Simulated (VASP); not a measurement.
# TiHg (P4/mmm) in VASP: notebook

Runs on TiHg. Level: LDA. Tasks: single point.

Everything below comes from runs of VASP 6.6.1. Logs are shortened: lines on timing, memory, paths and dates and some standing lists are left out, and cuts for length are marked.

## 1. The cell of the first run

Symmetry: P4/mmm, No. 123, tetragonal system. Conventional cell: a = 2.948 Å, b = 2.948 Å, c = 3.959 Å, α = 90.00°, β = 90.00°, γ = 90.00°. Within 3.8 Å of Ti (site symmetry 4/mmm) lie 8 Hg at 2.87 Å and 4 Ti at 2.95 Å. Within 3.8 Å of Hg (site symmetry 4/mmm) lie 8 Ti at 2.87 Å and 4 Hg at 2.95 Å.

## 2. Single point, LDA (17.20 Å³/atom)

File INCAR:

```
PREC = Accurate
ENCUT = 520
EDIFF = 1E-6
ISMEAR = -1
SIGMA = 0.08
LREAL = F
LASPH = T
NELM = 80
ALGO = Normal
ISIF = 2
LWAVE = F
LCHARG = T
GGA = CA
LELF = T
LVHAR = T
NBANDS = 19
```

File KPOINTS:

```
regular mesh
0
Gamma
  14 14 10
```

File POSCAR:

```
TiHg
1.0
    2.9475746011      0.0000000000      0.0000000000
    0.0000000000      2.9475746011      0.0000000000
    0.0000000000      0.0000000000      3.9585074653
Ti Hg
1 1
Direct
    0.5000000000      0.5000000000      0.5000000000
    0.0000000000      0.0000000000      0.0000000000
```

Potentials or basis: VASP PAW LDA potentials, release 64 (Ti_sv, Hg).

The run is started by

```
cat potpaw_LDA.64/Ti_sv/POTCAR potpaw_LDA.64/Hg/POTCAR > POTCAR
mpirun -np 1 vasp_std > vasp.out
```

OUTCAR:

```text
PREC = Accurate
   ENCUT = 520
   EDIFF = 1E-6
   ISMEAR = -1
   LREAL = F
   LASPH = T
   NELM = 80
   ISIF = 2
   GGA = CA

 ion  position               nearest neighbor table
   1  0.500  0.500  0.500-   2 2.87   2 2.87   2 2.87   2 2.87   2 2.87   2 2.87   2 2.87   2 2.87

   2  0.000  0.000  0.000-   1 2.87   1 2.87   1 2.87   1 2.87   1 2.87   1 2.87   1 2.87   1 2.87

  LATTYP: Found a simple tetragonal cell.
 ALAT       =     2.9475746011
 C/A-ratio  =     1.3429710867

  Lattice vectors:

 A1 = (   2.9475746011,   0.0000000000,   0.0000000000)
 A2 = (   0.0000000000,   2.9475746011,   0.0000000000)
 A3 = (   0.0000000000,   0.0000000000,   3.9585074653)

Analysis of symmetry for initial positions (statically):
=====================================================================
 Subroutine PRICEL returns:
 Original cell was already a primitive cell.

 Routine SETGRP: Setting up the symmetry group for a
 simple tetragonal supercell.

 Subroutine GETGRP returns: Found 16 space group operations
 (whereof 16 operations were pure point group operations)
 out of a pool of 16 trial point group operations.

The static configuration has the point symmetry D_4h.

Analysis of symmetry for dynamics (positions and initial velocities):
=====================================================================
 Subroutine PRICEL returns:
 Original cell was already a primitive cell.

 Routine SETGRP: Setting up the symmetry group for a
 simple tetragonal supercell.

 Subroutine GETGRP returns: Found 16 space group operations
 (whereof 16 operations were pure point group operations)
 out of a pool of 16 trial point group operations.

The dynamic configuration has the point symmetry D_4h.

 Subroutine INISYM returns: Found 16 space group operations
 (whereof 16 operations are pure point group operations),
 and found     1 'primitive' translations

----------------------------------------------------------------------------------------

                                     Primitive cell

  volume of cell :      34.3923

  direct lattice vectors                    reciprocal lattice vectors
     2.947574601  0.000000000  0.000000000     0.339261982  0.000000000  0.000000000
     0.000000000  2.947574601  0.000000000     0.000000000  0.339261982  0.000000000
[... 80 lines left out ...]
   LNONCOLLINEAR =      F non collinear calculations
   LSORBIT =      F    spin-orbit coupling
   LASPH  =      T    aspherical Exc in radial PAW
   ENCUT  =  520.0 eV  38.22 Ry    6.18 a.u.   5.48  5.48  7.36*2*pi/ulx,y,z
   NELM   =     80;   NELMIN=  2; NELMDL= -5     # of ELM steps
   EDIFF  = 0.1E-05   stopping-criterion for ELM
   LREAL  =      F    real-space projection
   EDIFFG = 0.1E-04   stopping-criterion for IOM
   NSW    =      0    number of steps for IOM
   IBRION =     -1    ionic relax: 0-MD 1-quasi-New 2-CG
   NFREE  =      0    steps in history (QN), initial steepest desc. (CG)
   ISIF   =      2    stress and relaxation
   ISYM   =      2    0-nonsym 1-usesym 2-fastsym
   POTIM  = 0.5000    time-step for ionic-motion
   TEBEG  =    0.0;   TEEND  =   0.0 temperature during run
   PSTRESS=    0.0 pullay stress
   NELECT =      24.0000    total number of electrons
   NUPDOWN=      -1.0000    fix difference up-down
   EMIN   =  10.00;   EMAX   =-10.00  energy-range for DOS
   EFERMI =   0.00;   METHOD = LEGACY
   ISMEAR =    -1;   SIGMA  =   0.08  broadening in eV -4-tet -1-fermi 0-gaus
   EFERMI_NEDOS =   21; number of points for ismear=-14 and -15
   IALGO  =     38    algorithm
   IMIX   =      4    mixing-type and parameters
     AMIX     =   0.40;   BMIX     =  1.00
     AMIX_MAG =   1.60;   BMIX_MAG =  1.00
  volume/ion in A,a.u.               =      17.20       116.05
  Fermi-wavevector in a.u.,A,eV,Ry     =   1.452083  2.744040 28.688512  2.108546
  Thomas-Fermi vector in A             =   2.569506
   LORBIT       =      0    0 simple, 1 ext, 2 COOP (PROOUT), +10 PAW based schemes
   GGA     = CA    functional components
   LHFCALC =     F    Hartree Fock is set to
   AEXX    =    0.0000 exact exchange contribution
   IVDW    =     0    specifies the selected vdW correction
   LEPSILON=     F    determine dielectric tensor
   LRPA    =     F    only Hartree local field effects (RPA)
 non-spin polarized calculation
  energy-cutoff  :      520.00
  volume of cell :       34.39
 maximum number of plane-waves:       959
 NGX is ok and might be reduce to    24

 number of electron      23.9999995 magnetization

 Free energy of the ion-electron system (eV)
  ---------------------------------------------------
  ext. energy  EPLUGINS =         0.00000000
  ---------------------------------------------------
  free energy    TOTEN  =        -9.86245898 eV

  energy without entropy =       -9.80964482  energy(sigma->0) =       -9.83605190

 E-fermi :   6.8835     XC(G=0): -12.4004

 val. band max:        6.8795985174   @ k =   0.3571   0.0000   0.5000
 cond. band min:       6.8846478561   @ k =   0.4286   0.4286   0.1000
 fundamental gap:      0.0050493387
 Fermi energy:         6.8834894624

 k-point     1 :       0.0000    0.0000    0.0000
  band No.  band energies     occupation
      1     -49.3752      2.00000
      2     -26.1658      2.00000
      3     -25.7862      2.00000
      4     -25.7862      2.00000
      5      -2.9571      2.00000
      6      -2.0660      2.00000
[... 505 lines left out ...]
      6      -1.1347      2.00000
[... 11 lines left out ...]
     18      14.5439      0.00000
     19      16.4398      0.00000

 [... further k-points ...]

------------------------ aborting loop because EDIFF is reached ----------------------------------------

  FORCE on cell =-STRESS in cart. coord.  units (eV):
  Direction    XX          YY          ZZ          XY          YZ          ZX
  --------------------------------------------------------------------------------------
  -------------------------------------------------------------------------------------
  Total        0.3376865      0.3376865      0.5878588      0.0000000     -0.0000000      0.0000000
  in kB       15.7312507     15.7312507     27.3856170      0.0000000     -0.0000000      0.0000000
  external PRESSURE =      19.6160394 kB  Pullay stress =       0.0000000 kB

 VOLUME and BASIS-vectors are now :
 -----------------------------------------------------------------------------
  energy-cutoff  :      520.00
  volume of cell :       34.39
      direct lattice vectors                 reciprocal lattice vectors
     2.947574601  0.000000000  0.000000000     0.339261982  0.000000000  0.000000000
     0.000000000  2.947574601  0.000000000     0.000000000  0.339261982  0.000000000
     0.000000000  0.000000000  3.958507465     0.000000000  0.000000000  0.252620466

 POSITION                                       TOTAL-FORCE (eV/Angst)
 -----------------------------------------------------------------------------------
      1.47379      1.47379      1.97925         0.000000      0.000000      0.000000
      0.00000      0.00000      0.00000         0.000000      0.000000      0.000000
 -----------------------------------------------------------------------------------
    total drift:                                0.000000      0.000000     -0.000000

  FREE ENERGIE OF THE ION-ELECTRON SYSTEM (eV)
  ---------------------------------------------------
  free  energy   TOTEN  =        -9.8624589780 eV

  energy  without entropy=       -9.8096448191  energy(sigma->0) =       -9.83605190
```

stdout:

```text
POSCAR found type information on POSCAR TiHg
 POSCAR found :  2 types and       2 ions
 scaLAPACK will be used
 LDA part: xc-table for (Slater(with rela. corr.)+CA(PZ))
 , standard interpolation
 POSCAR, INCAR and KPOINTS ok, starting setup
 FFT: planning ... GRIDC
 FFT: planning ... GRID_SOFT
 FFT: planning ... GRID
 WAVECAR not read
 entering main loop
```

It took 46 s on 1 thread of Intel Xeon Platinum 8488C (Sapphire Rapids), shared host; peak memory 0.25 GiB.

What came out:

| Quantity | Value |
| --- | --- |
| Free energy | -9.8625 eV |
| Pressure | 2.0 GPa |
| Band gap on the k mesh | zero (bands 12 and 13 overlap by 1.23 eV) |

Levels at points of the mesh, in eV from the Fermi level:
```tsv
k point	band 9	band 10	band 11	band 12	band 13	band 14	band 15	band 16
(0.00, 0.00, 0.00)	-7.19	-6.64	-0.50	-0.28	1.33	2.11	2.11	2.65
(0.50, 0.00, 0.00)	-6.97	-3.99	-3.43	-1.18	-0.50	1.20	1.86	3.88
(0.50, 0.50, 0.00)	-5.83	-2.15	0.29	0.29	1.33	1.33	1.53	3.46
(0.00, 0.00, 0.50)	-6.62	-6.58	-4.83	-0.83	0.76	1.26	1.26	2.57
(0.50, 0.00, 0.50)	-7.05	-3.64	-1.85	-0.74	-0.25	1.74	2.13	2.14
(0.50, 0.50, 0.50)	-5.83	-2.28	-1.88	-1.88	1.56	1.71	3.46	6.10
```

Caveat: spin-orbit coupling is left out, which moves the levels of the heavy elements.

## 3. Single point, LDA (17.56 Å³/atom)

This run uses another cell than the first one, of 17.56 Å³/atom.

File INCAR:

```
SYSTEM = TiHg
ALGO     = Normal         ! electronic algorithm
EDIFF    = 1E-6           ! SCF threshold, eV
ENCUT    = 520            ! plane-wave cutoff, eV
ISIF     = 2              ! what is computed and relaxed
ISMEAR   = -1             ! smearing method
LASPH    = .TRUE.         ! aspherical terms in the spheres
LCHARG   = .TRUE.         ! write CHGCAR
LELF     = .TRUE.         ! ELF
LREAL    = .FALSE.        ! projectors in reciprocal space
LVHAR    = .TRUE.       
LWAVE    = .FALSE.        ! write WAVECAR
NBANDS   = 19             ! bands
NELM     = 80             ! most SCF steps
PREC     = Accurate       ! precision mode
SIGMA    = 0.08           ! smearing width, eV
```

File KPOINTS:

```
k-points
0
G
  14 14 10
  0 0 0
```

File POSCAR:

```
TiHg
1.0
    2.9683328527      0.0000000000      0.0000000000
    0.0000000000      2.9683328527      0.0000000000
    0.0000000000      0.0000000000      3.9863851970
Ti Hg
1 1
Direct
    0.5000000000      0.5000000000      0.5000000000
    0.0000000000      0.0000000000      0.0000000000
```

Potentials or basis: VASP PAW LDA potentials, release 64 (Ti_sv, Hg).

The run is started by

```
cat potpaw_LDA.64/Ti_sv/POTCAR potpaw_LDA.64/Hg/POTCAR > POTCAR
mpirun -np 1 vasp_std > vasp.out
```

It took 46 s on 1 thread of Intel Xeon Platinum 8488C (Sapphire Rapids), shared host; peak memory 0.25 GiB.

The run converged. Its results:

```yaml
Free_energy: -9.8651 eV
Pressure: -0.9 GPa
Band_gap_on_the_k_mesh: zero (bands 12 and 13 overlap by 1.19 eV)
```

Stress tensor (GPa, compression positive):
```
-1.26  0.00  0.00
 0.00 -1.26  0.00
 0.00  0.00 -0.30
```

Levels at points of the mesh, in eV from the Fermi level:
```
           k point  band 10  band 11  band 12  band 13  band 14  band 15
(0.00, 0.00, 0.00)    -6.60    -0.49    -0.29     1.30     2.05     2.05
(0.50, 0.00, 0.00)    -3.91    -3.46    -1.14    -0.48     1.17     1.82
(0.50, 0.50, 0.00)    -2.15     0.29     0.29     1.28     1.28     1.47
(0.00, 0.00, 0.50)    -6.53    -4.76    -0.79     0.75     1.24     1.24
(0.50, 0.00, 0.50)    -3.64    -1.80    -0.74    -0.26     1.69     2.06
(0.50, 0.50, 0.50)    -2.21    -1.82    -1.82     1.44     1.67     3.37
```

Caveat: spin-orbit coupling is left out, which moves the levels of the heavy elements.
